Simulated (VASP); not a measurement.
Runs of VASP 6.6.1 on CoSi2. The structure is that of space group Fm-3m (No. 225), or close to it. The cells are those of the table. 

```csv
task,cell,cutoff (eV),gap on the mesh (eV),pressure (GPa)
relaxation of cell and atoms,"relaxed to 12 GPa from a = 3.687 Å, angles 60.0°, 3 atoms",600,none,12.0
single point,"a = 3.442 Å, angles 60.0°, 3 atoms",520,none,(a)
single point,"a = 3.750 Å, angles 60.0°, 3 atoms",520,none,1.1
single point,"a = 3.732 Å, angles 60.0°, 3 atoms",520,none,4.1
single point,"a = 3.689 Å, angles 60.0°, 3 atoms",520,none,12.2
```

Alike in all rows: level PBEsol; potentials or basis VASP PAW PBE potentials, release 64 (Co, Si); no spin polarisation; k mesh 14 × 14 × 14; smearing gaussian 0.1 eV.

Task: Fill in the values left out.

Result: (a) 90.9.

Caveats: the PAW data sets were made with another functional, which shifts forces and pressure a little; the run has no spin polarisation; the cell stands under pressure (at least some runs); the cell is relaxed towards a set pressure, so the run minimises the enthalpy, not the energy (at least some runs).

A gap of «none» marks levels without a gap at the run's occupations.

Wall time of the runs with 3 atoms in the input: PBEsol single point (4 runs), 39 to 73 s each; PBEsol cell relaxation, 77 s. They ran on one MPI rank of Intel Xeon Platinum 8488C (Sapphire Rapids). Launch command: `mpirun -np 1 vasp_std > vasp.out`. Each time covers all that its run computed. The hosts were shared with other jobs, which can slow a run.
